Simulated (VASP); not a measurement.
# Te (Fm-3m) in VASP: further runs

The runs below take Te through single point, with PBE.

Everything below comes from runs of VASP 6.6.1. Logs are shortened: lines on timing, memory, paths and dates and some standing lists are left out, and cuts for length are marked.

## 1. The cell of the first run

The structure is cubic, space group Fm-3m (No. 225). The conventional cell has a = 4.736 Å, b = 4.736 Å, c = 4.736 Å, α = 90.00°, β = 90.00°, γ = 90.00°. Within 4.4 Å of Te (site symmetry m-3m) lie 12 Te at 3.35 Å.

This isn't the form of Te at room conditions, which is trigonal, of chains.

## 2. Single point, PBE (26.56 Å³/atom)

INCAR reads:

```
SYSTEM = Te
PREC = Accurate
ENCUT = 520
EDIFF = 1E-7
ISMEAR = -1
SIGMA = 0.05
LREAL = .FALSE.
LASPH = .TRUE.
NELM = 60
ALGO = Normal
ISIF = 2
LWAVE = .FALSE.
LCHARG = .TRUE.
GGA = PE
LELF = .TRUE.
LVHAR = .TRUE.
NBANDS = 9
```

KPOINTS reads:

```
Automatic mesh
0
G
  14 14 14
  0 0 0
```

POSCAR reads:

```
Te
1.0
    0.0000000000      2.3681581833      2.3681581833
    2.3681581833      0.0000000000      2.3681581833
    2.3681581833      2.3681581833      0.0000000000
Te
1
Direct
    0.0000000000      0.0000000000      0.0000000000
```

Potentials or basis: VASP PAW PBE potentials, release 64 (Te).

Command:

```sh
> cat potpaw_PBE.64/Te/POTCAR > POTCAR
> mpirun -np 1 vasp_std > vasp.out
```

OUTCAR:

```text
SYSTEM = Te
   PREC = Accurate
   ENCUT = 520
   EDIFF = 1E-7
   ISMEAR = -1
   LREAL = .FALSE.
   LASPH = .TRUE.
   NELM = 60
   ISIF = 2
   GGA = PE

 ion  position               nearest neighbor table
   1  0.000  0.000  0.000-

  LATTYP: Found a face centered cubic cell.
 ALAT       =     4.7363163666

  Lattice vectors:

 A1 = (   0.0000000000,   2.3681581833,   2.3681581833)
 A2 = (   2.3681581833,   0.0000000000,   2.3681581833)
 A3 = (   2.3681581833,   2.3681581833,   0.0000000000)

Analysis of symmetry for initial positions (statically):
=====================================================================
 Subroutine PRICEL returns:
 Original cell was already a primitive cell.

 Routine SETGRP: Setting up the symmetry group for a
 face centered cubic supercell.

 Subroutine GETGRP returns: Found 48 space group operations
 (whereof 48 operations were pure point group operations)
 out of a pool of 48 trial point group operations.

The static configuration has the point symmetry O_h .

Analysis of symmetry for dynamics (positions and initial velocities):
=====================================================================
 Subroutine PRICEL returns:
 Original cell was already a primitive cell.

 Routine SETGRP: Setting up the symmetry group for a
 face centered cubic supercell.

 Subroutine GETGRP returns: Found 48 space group operations
 (whereof 48 operations were pure point group operations)
 out of a pool of 48 trial point group operations.

The dynamic configuration has the point symmetry O_h .

 Subroutine INISYM returns: Found 48 space group operations
 (whereof 48 operations are pure point group operations),
 and found     1 'primitive' translations

----------------------------------------------------------------------------------------

                                     Primitive cell

  volume of cell :      26.5621

  direct lattice vectors                    reciprocal lattice vectors
     0.000000000  2.368158183  2.368158183    -0.211134545  0.211134545  0.211134545
     2.368158183  0.000000000  2.368158183     0.211134545 -0.211134545  0.211134545
     2.368158183  2.368158183  0.000000000     0.211134545  0.211134545 -0.211134545

  length of vectors
     3.349081421  3.349081421  3.349081421     0.365695759  0.365695759  0.365695759

  position of ions in fractional coordinates (direct lattice)
     0.000000000  0.000000000  0.000000000

  ion indices of the primitive-cell ions
   primitive index   ion index
                 1           1

----------------------------------------------------------------------------------------

 KPOINTS: Automatic mesh

Automatic generation of k-mesh.
 Grid dimensions read from file:
 generate k-points for:   14   14   14

 Generating k-lattice:

  Cartesian coordinates                     Fractional coordinates (reciprocal lattice)
    -0.015081039  0.015081039  0.015081039     0.071428571  0.000000000  0.000000000
     0.015081039 -0.015081039  0.015081039     0.000000000  0.071428571  0.000000000
     0.015081039  0.015081039 -0.015081039     0.000000000  0.000000000  0.071428571

  Length of vectors
     0.026121126  0.026121126  0.026121126

  Shift w.r.t. Gamma in fractional coordinates (k-lattice)
     0.000000000  0.000000000  0.000000000

 Subroutine IBZKPT returns following result:
 ===========================================

 Found    104 irreducible k-points:

 Following reciprocal coordinates:
            Coordinates               Weight
  0.000000  0.000000  0.000000      1.000000
  0.071429  0.000000  0.000000      8.000000
  0.142857  0.000000  0.000000      8.000000
  0.214286  0.000000  0.000000      8.000000
  0.285714  0.000000  0.000000      8.000000
  0.357143  0.000000  0.000000      8.000000
[... 16 lines left out ...]
  0.214286  0.142857  0.000000     24.000000
  0.285714  0.142857  0.000000     24.000000
 [... further k-points ...]
   k-points           NKPTS =    104   k-points in BZ     NKDIM =    104   number of bands    NBANDS=      9
   number of dos      NEDOS =    301   number of ions     NIONS =      1
   total plane-waves  NPLWV =  21952
   dimension x,y,z NGX =    28 NGY =   28 NGZ =   28
   dimension x,y,z NGXF=    56 NGYF=   56 NGZF=   56
   ions per type =               1
   NGX,Y,Z   is equivalent  to a cutoff of  13.90, 13.90, 13.90 a.u.
   NGXF,Y,Z  is equivalent  to a cutoff of  27.80, 27.80, 27.80 a.u.
 SYSTEM =  Te
   PREC   = accura    normal or accurate (medium, high low for compatibility)
   ISTART =      0    job   : 0-new  1-cont  2-samecut
   ICHARG =      2    charge: 1-file 2-atom 10-const
   ISPIN  =      1    spin polarized calculation?
   LNONCOLLINEAR =      F non collinear calculations
   LSORBIT =      F    spin-orbit coupling
   LASPH  =      T    aspherical Exc in radial PAW
   ENCUT  =  520.0 eV  38.22 Ry    6.18 a.u.   6.23  6.23  6.23*2*pi/ulx,y,z
   NELM   =     60;   NELMIN=  2; NELMDL= -5     # of ELM steps
   EDIFF  = 0.1E-06   stopping-criterion for ELM
   LREAL  =      F    real-space projection
   EDIFFG = 0.1E-05   stopping-criterion for IOM
   NSW    =      0    number of steps for IOM
   IBRION =     -1    ionic relax: 0-MD 1-quasi-New 2-CG
   NFREE  =      0    steps in history (QN), initial steepest desc. (CG)
   ISIF   =      2    stress and relaxation
   ISYM   =      2    0-nonsym 1-usesym 2-fastsym
   POTIM  = 0.5000    time-step for ionic-motion
   TEBEG  =    0.0;   TEEND  =   0.0 temperature during run
   PSTRESS=    0.0 pullay stress
   NELECT =       6.0000    total number of electrons
   NUPDOWN=      -1.0000    fix difference up-down
   EMIN   =  10.00;   EMAX   =-10.00  energy-range for DOS
   EFERMI =   0.00;   METHOD = LEGACY
   ISMEAR =    -1;   SIGMA  =   0.05  broadening in eV -4-tet -1-fermi 0-gaus
   EFERMI_NEDOS =   21; number of points for ismear=-14 and -15
   IALGO  =     38    algorithm
   IMIX   =      4    mixing-type and parameters
     AMIX     =   0.40;   BMIX     =  1.00
     AMIX_MAG =   1.60;   BMIX_MAG =  1.00
  volume/ion in A,a.u.               =      26.56       179.25
  Fermi-wavevector in a.u.,A,eV,Ry     =   0.997022  1.884098 13.524898  0.994052
  Thomas-Fermi vector in A             =   2.129150
   LORBIT       =      0    0 simple, 1 ext, 2 COOP (PROOUT), +10 PAW based schemes
   GGA     = PE    functional components
   LHFCALC =     F    Hartree Fock is set to
   AEXX    =    0.0000 exact exchange contribution
   IVDW    =     0    specifies the selected vdW correction
   LEPSILON=     F    determine dielectric tensor
   LRPA    =     F    only Hartree local field effects (RPA)
 non-spin polarized calculation
  energy-cutoff  :      520.00
  volume of cell :       26.56
 maximum number of plane-waves:       730
 NGX is ok and might be reduce to    28
   NGX = 13   NGY = 13   NGZ = 13

 number of electron       6.0000000 magnetization

 Free energy of the ion-electron system (eV)
  ---------------------------------------------------
  ext. energy  EPLUGINS =         0.00000000
  ---------------------------------------------------
  free energy    TOTEN  =        -2.71155626 eV

  energy without entropy =       -2.70254558  energy(sigma->0) =       -2.70705092

 E-fermi :   8.7642     XC(G=0): -10.4020

 val. band max:        8.7409512185   @ k =   0.5000   0.2857   0.0000
 cond. band min:       8.7900902523   @ k =   0.3571   0.2143   0.0000
 fundamental gap:      0.0491390338
 Fermi energy:         8.7641575027

 k-point     1 :       0.0000    0.0000    0.0000
  band No.  band energies     occupation
      1      -5.6180      2.00000
      2      12.1535      0.00000
      3      12.1535      0.00000
      4      12.1535      0.00000
      5      18.3895      0.00000
      6      18.3895      0.00000
      7      18.3895      0.00000
      8      19.2454      0.00000
      9      19.2766      0.00000

 k-point     2 :       0.0714    0.0000    0.0000
  band No.  band energies     occupation
      1      -5.5230      2.00000
      2      11.3565      0.00000
      3      12.0514      0.00000
      4      12.0514      0.00000
      5      17.6768      0.00000
      6      18.5778      0.00000
      7      18.5778      0.00000
      8      19.7218      0.00000
      9      20.5585      0.00000

 k-point     3 :       0.1429    0.0000    0.0000
  band No.  band energies     occupation
      1      -5.2402      2.00000
      2       9.6125      0.00000
      3      11.7919      0.00000
      4      11.7919      0.00000
      5      17.0077      0.00000
      6      18.9826      0.00000
      7      18.9826      0.00000
      8      20.7286      0.00000
      9      21.3322      0.00000

 k-point     4 :       0.2143    0.0000    0.0000
  band No.  band energies     occupation
      1      -4.7784      2.00000
      2       7.6416      2.00000
      3      11.4686      0.00000
      4      11.4686      0.00000
      5      16.5392      0.00000
      6      19.0010      0.00000
      7      19.0010      0.00000
      8      20.8784      0.00000
      9      21.3166      0.00000
[... 205 lines left out ...]
 k-point    22 :       0.1429    0.1429    0.0000
  band No.  band energies     occupation
      1      -5.1135      2.00000
      2      10.3092      0.00000
      3      10.8811      0.00000
      4      10.8811      0.00000
      5      15.9574      0.00000
      6      18.2922      0.00000
      7      20.2534      0.00000
      8      20.2534      0.00000
      9      21.9819      0.00000

 k-point    23 :       0.2143    0.1429    0.0000
  band No.  band energies     occupation
      1      -4.7724      2.00000
      2       8.8748      0.19716
      3      10.4328      0.00000
      4      10.6654      0.00000
      5      15.7380      0.00000
      6      17.3794      0.00000
      7      20.3574      0.00000
      8      20.8601      0.00000
      9      23.3401      0.00000

 k-point    24 :       0.2857    0.1429    0.0000
  band No.  band energies     occupation
      1      -4.2601      2.00000
      2       7.0913      2.00000
      3      10.0895      0.00000
      4      10.2663      0.00000
      5      15.7380      0.00000
      6      17.2350      0.00000
      7      20.1302      0.00000
      8      20.7131      0.00000
      9      23.1247      0.00000

 [... further k-points ...]
[... 5 lines left out ...]
  --------------------------------------------------------------------------------------
  -------------------------------------------------------------------------------------
  Total        0.5965481      0.5965481      0.5965481      0.0000000     -0.0000000      0.0000000
  in kB       35.9827123     35.9827123     35.9827123      0.0000000     -0.0000000      0.0000000
  external PRESSURE =      35.9827123 kB  Pullay stress =       0.0000000 kB

 VOLUME and BASIS-vectors are now :
 -----------------------------------------------------------------------------
  energy-cutoff  :      520.00
  volume of cell :       26.56
      direct lattice vectors                 reciprocal lattice vectors
     0.000000000  2.368158183  2.368158183    -0.211134545  0.211134545  0.211134545
     2.368158183  0.000000000  2.368158183     0.211134545 -0.211134545  0.211134545
     2.368158183  2.368158183  0.000000000     0.211134545  0.211134545 -0.211134545

 POSITION                                       TOTAL-FORCE (eV/Angst)
 -----------------------------------------------------------------------------------
      0.00000      0.00000      0.00000         0.000000      0.000000     -0.000000
 -----------------------------------------------------------------------------------
    total drift:                                0.000000      0.000000      0.000000

  FREE ENERGIE OF THE ION-ELECTRON SYSTEM (eV)
  ---------------------------------------------------
  free  energy   TOTEN  =        -2.7115562612 eV

  energy  without entropy=       -2.7025455784  energy(sigma->0) =       -2.70705092
```

It took 51 s on 1 thread of Intel Xeon 8259CL, shared host; peak memory 0.17 GiB.

Results:

```
Free energy            : -2.7116 eV
Pressure               : 3.6 GPa
Band gap on the k mesh : zero (bands 3 and 4 overlap by 5.66 eV)
```

Caveat: the cell stands under pressure; spin-orbit coupling is left out, which moves the levels of the heavy elements.

(Part 1 of 2 ends here.)
